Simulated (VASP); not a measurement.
Here is a VASP 6.6.1 calculation.

The input POSCAR:

```
CaO
1.0
    0.0000000000      2.3975473901      2.3975473901
    2.3975473901      0.0000000000      2.3975473901
    2.3975473901      2.3975473901      0.0000000000
Ca O
1 1
Direct
    0.0000000000      0.0000000000      0.0000000000
    0.5000000000      0.5000000000      0.5000000000
```

The input INCAR.step1:

```
SYSTEM = CaO
PREC = Accurate ; ENCUT = 770
ISMEAR = 0 ; SIGMA = 0.01
LREAL = .False. ; LASPH = .True.
NELM = 120 ; ISYM = -1
NBANDS = 15 ; GGA = PE
ALGO = Normal ; EDIFF = 1E-5
LWAVE = .True. ; LCHARG = .False.
GGA_COMPAT = .False.
```

The input INCAR.step2:

```
SYSTEM = CaO
PREC = Accurate ; ENCUT = 770
EDIFF = 1E-6 ; ISMEAR = 0
SIGMA = 0.01 ; LREAL = .False.
LASPH = .True. ; NELM = 120
ALGO = Normal ; ISIF = 2
LWAVE = .False. ; LCHARG = .True.
METAGGA = R2SCAN ; LMIXTAU = .True.
LELF = .True. ; LVHAR = .True.
ISYM = -1 ; NBANDS = 15
ISTART = 1 ; GGA_COMPAT = .False.
```

Contents of KPOINTS:

```
explicit points
108
Reciprocal
  0.00000000   0.00000000   0.08333333 2
  0.00000000   0.00000000   0.25000000 2
  0.00000000   0.00000000   0.41666667 2
  0.00000000   0.16666667   0.08333333 2
  0.00000000   0.16666667   0.25000000 2
  0.00000000   0.16666667   0.41666667 2
  0.00000000   0.16666667   0.58333333 2
  0.00000000   0.16666667   0.75000000 2
  0.00000000   0.16666667   0.91666667 2
  0.00000000   0.33333333   0.08333333 2
  0.00000000   0.33333333   0.25000000 2
  0.00000000   0.33333333   0.41666667 2
  0.00000000   0.33333333   0.58333333 2
  0.00000000   0.33333333   0.75000000 2
  0.00000000   0.33333333   0.91666667 2
  0.00000000   0.50000000   0.08333333 2
  0.00000000   0.50000000   0.25000000 2
  0.00000000   0.50000000   0.41666667 2
  0.16666667   0.00000000   0.08333333 2
  0.16666667   0.00000000   0.25000000 2
  0.16666667   0.00000000   0.41666667 2
  0.16666667   0.00000000   0.58333333 2
  0.16666667   0.00000000   0.75000000 2
  0.16666667   0.00000000   0.91666667 2
  0.16666667   0.16666667   0.08333333 2
  0.16666667   0.16666667   0.25000000 2
  0.16666667   0.16666667   0.41666667 2
  0.16666667   0.16666667   0.58333333 2
  0.16666667   0.16666667   0.75000000 2
  0.16666667   0.16666667   0.91666667 2
  0.16666667   0.33333333   0.08333333 2
  0.16666667   0.33333333   0.25000000 2
  0.16666667   0.33333333   0.41666667 2
  0.16666667   0.33333333   0.58333333 2
  0.16666667   0.33333333   0.75000000 2
  0.16666667   0.33333333   0.91666667 2
  0.16666667   0.50000000   0.08333333 2
  0.16666667   0.50000000   0.25000000 2
  0.16666667   0.50000000   0.41666667 2
  0.16666667   0.50000000   0.58333333 2
  0.16666667   0.50000000   0.75000000 2
  0.16666667   0.50000000   0.91666667 2
  0.16666667   0.66666667   0.08333333 2
  0.16666667   0.66666667   0.25000000 2
  0.16666667   0.66666667   0.41666667 2
  0.16666667   0.66666667   0.58333333 2
  0.16666667   0.66666667   0.75000000 2
  0.16666667   0.66666667   0.91666667 2
  0.16666667   0.83333333   0.08333333 2
  0.16666667   0.83333333   0.25000000 2
  0.16666667   0.83333333   0.41666667 2
  0.16666667   0.83333333   0.58333333 2
  0.16666667   0.83333333   0.75000000 2
  0.16666667   0.83333333   0.91666667 2
  0.33333333   0.00000000   0.08333333 2
  0.33333333   0.00000000   0.25000000 2
  0.33333333   0.00000000   0.41666667 2
  0.33333333   0.00000000   0.58333333 2
  0.33333333   0.00000000   0.75000000 2
  0.33333333   0.00000000   0.91666667 2
  0.33333333   0.16666667   0.08333333 2
  0.33333333   0.16666667   0.25000000 2
  0.33333333   0.16666667   0.41666667 2
  0.33333333   0.16666667   0.58333333 2
  0.33333333   0.16666667   0.75000000 2
  0.33333333   0.16666667   0.91666667 2
  0.33333333   0.33333333   0.08333333 2
  0.33333333   0.33333333   0.25000000 2
  0.33333333   0.33333333   0.41666667 2
  0.33333333   0.33333333   0.58333333 2
  0.33333333   0.33333333   0.75000000 2
  0.33333333   0.33333333   0.91666667 2
  0.33333333   0.50000000   0.08333333 2
  0.33333333   0.50000000   0.25000000 2
  0.33333333   0.50000000   0.41666667 2
  0.33333333   0.50000000   0.58333333 2
  0.33333333   0.50000000   0.75000000 2
  0.33333333   0.50000000   0.91666667 2
  0.33333333   0.66666667   0.08333333 2
  0.33333333   0.66666667   0.25000000 2
  0.33333333   0.66666667   0.41666667 2
  0.33333333   0.66666667   0.58333333 2
  0.33333333   0.66666667   0.75000000 2
  0.33333333   0.66666667   0.91666667 2
  0.33333333   0.83333333   0.08333333 2
  0.33333333   0.83333333   0.25000000 2
  0.33333333   0.83333333   0.41666667 2
  0.33333333   0.83333333   0.58333333 2
  0.33333333   0.83333333   0.75000000 2
  0.33333333   0.83333333   0.91666667 2
  0.50000000   0.00000000   0.08333333 2
  0.50000000   0.00000000   0.25000000 2
  0.50000000   0.00000000   0.41666667 2
  0.50000000   0.16666667   0.08333333 2
  0.50000000   0.16666667   0.25000000 2
  0.50000000   0.16666667   0.41666667 2
  0.50000000   0.16666667   0.58333333 2
  0.50000000   0.16666667   0.75000000 2
  0.50000000   0.16666667   0.91666667 2
  0.50000000   0.33333333   0.08333333 2
  0.50000000   0.33333333   0.25000000 2
  0.50000000   0.33333333   0.41666667 2
  0.50000000   0.33333333   0.58333333 2
  0.50000000   0.33333333   0.75000000 2
  0.50000000   0.33333333   0.91666667 2
  0.50000000   0.50000000   0.08333333 2
  0.50000000   0.50000000   0.25000000 2
  0.50000000   0.50000000   0.41666667 2
```

Potentials or basis: VASP PAW PBE potentials, release 64 (Ca_sv, O).

Command:

```sh
$ cat potpaw_PBE.64/Ca_sv/POTCAR potpaw_PBE.64/O/POTCAR > POTCAR
$ cp INCAR.step1 INCAR
$ mpirun -np 1 vasp_std > vasp.out
$ cp INCAR.step2 INCAR
$ mpirun -np 1 vasp_std > vasp.out
```

Question: Predict the band gap on the k mesh.

Answer: 4.52 eV (least direct gap 4.86 eV).

Question: What does it give for the pressure?

Answer: 1.0 GPa.

Caveat: the PAW data sets were made with another functional, which shifts forces and pressure a little; a shifted mesh leaves out Γ, where band edges can lie. A k mesh can miss the band edges.

The r2SCAN single point behind this (2 atoms in its input) took 3.2 min of wall time on one MPI rank of Intel Xeon Platinum 8259CL (Skylake/Cascade Lake). The host was shared, so the time is rough.
